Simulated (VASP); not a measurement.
## TiW3Se: relaxation of cell and atoms with PBE

The system is TiW3Se.

```
Ti W Se
1.0
     4.44290    0.00000    0.00000
     0.00000    4.44290    0.00000
     0.00000    0.00000    4.44290
Ti W Se
1 3 1
Direct
  0.00000 0.00000 0.00000
  0.00000 0.50000 0.50000
  0.50000 0.00000 0.50000
  0.50000 0.50000 0.00000
  0.50000 0.50000 0.50000
```

The cell was generated, and may not be a known phase.

| Quantity | Value |
| --- | --- |
| Program | VASP 6.6.1 |
| Task | relaxation of cell and atoms |
| Functional | PBE |
| Potentials or basis | VASP PAW PBE potentials, release 64 (Ti_sv, W_sv, Se) |
| Cutoff | 500 eV |
| k mesh | 4 × 4 × 4 |
| Occupations | gaussian, width 0.1 eV |
| Spin | collinear spin |
| Starting moments | [1.0, 0.0, 0.0, 0.0, 0.0] μB |
| Dipole correction | no |
| Further INCAR settings | ALGO = Normal; EDIFF = 1e-07; IBRION = 2; EDIFFG = -0.04; NSW = 90; ISIF = 3 |

```json
{
  "Relaxed volume": "19.30 Å³/atom",
  "Relaxed cell": "a = 4.587 Å, b = 4.587 Å, c = 4.587 Å, α = 90.00°, β = 90.00°, γ = 90.00°",
  "Space group after relaxing (to 0.1 Å)": "Pm-3m (No. 221)",
  "Energy gained by relaxing": "103.5 meV/atom",
  "Ionic steps": "4",
  "Pressure after relaxing": "-0.2 GPa",
  "Band gap on the k mesh": "zero (filled and empty bands overlap)",
  "Net moment": "0.00 μB per cell",
  "Valence electrons inside the program's atomic spheres": "Ti 9.93; W 11.97; Se 4.46"
}
```

Step by step:
```csv
step,energy change (eV),largest force (eV/Å),pressure (GPa),volume (Å³)
1,0.0000,0.0000,20.77,87.70
2,1.5773,0.0000,-23.30,119.83
3,-0.5149,0.0000,-1.28,97.12
4,-0.5177,0.0000,-0.16,96.50
```

Final structure:
```cif
data_structure
_symmetry_space_group_name_H-M 'P 1'
_symmetry_Int_Tables_number 1
_cell_length_a 4.5868
_cell_length_b 4.5868
_cell_length_c 4.5868
_cell_angle_alpha 90.000
_cell_angle_beta 90.000
_cell_angle_gamma 90.000
_cell_volume 96.50
loop_
_atom_site_label
_atom_site_type_symbol
_atom_site_fract_x
_atom_site_fract_y
_atom_site_fract_z
_atom_site_occupancy
Ti1 Ti 0.00000 0.00000 0.00000 1
W1 W 0.00000 0.50000 0.50000 1
W2 W 0.50000 0.00000 0.50000 1
W3 W 0.50000 0.50000 0.00000 1
Se1 Se 0.50000 0.50000 0.50000 1
```

Levels at points of the mesh, in eV from the Fermi level:
Spin up:
| k point | band 26 | band 27 | band 28 | band 29 | band 30 | band 31 | band 32 | band 33 | band 34 | band 35 |
| --- | --- | --- | --- | --- | --- | --- | --- | --- | --- | --- |
| (0.00, 0.00, 0.00) | -3.14 | -0.56 | -0.56 | -0.48 | -0.48 | -0.48 | 1.84 | 1.84 | 2.54 | 2.54 |
| (0.50, 0.00, 0.00) | -1.83 | -1.22 | -0.47 | -0.43 | 0.46 | 0.46 | 0.46 | 0.46 | 0.64 | 0.85 |
| (0.50, 0.50, 0.00) | -1.78 | -1.58 | -0.92 | -0.92 | -0.41 | 0.41 | 0.44 | 0.91 | 0.98 | 0.98 |
| (0.50, 0.50, 0.50) | -0.99 | -0.99 | -0.52 | -0.52 | -0.52 | 0.05 | 0.05 | 1.65 | 1.65 | 1.65 |
Spin down:
| k point | band 28 | band 29 | band 30 | band 31 | band 32 | band 33 |
| --- | --- | --- | --- | --- | --- | --- |
| (0.00, 0.00, 0.00) | -0.56 | -0.48 | -0.48 | -0.48 | 1.84 | 1.84 |
| (0.50, 0.00, 0.00) | -0.47 | -0.43 | 0.46 | 0.46 | 0.46 | 0.46 |
| (0.50, 0.50, 0.00) | -0.92 | -0.92 | -0.41 | 0.41 | 0.44 | 0.98 |
| (0.50, 0.50, 0.50) | -0.52 | -0.52 | -0.52 | 0.05 | 0.05 | 1.65 |

Wall time 6.7 min on 1 thread of Oxide Virtual Turin-like Processor, with other jobs on the host, peak memory 0.21 GiB.

Caveat: spin-orbit coupling is left out, which moves the levels of the heavy elements.
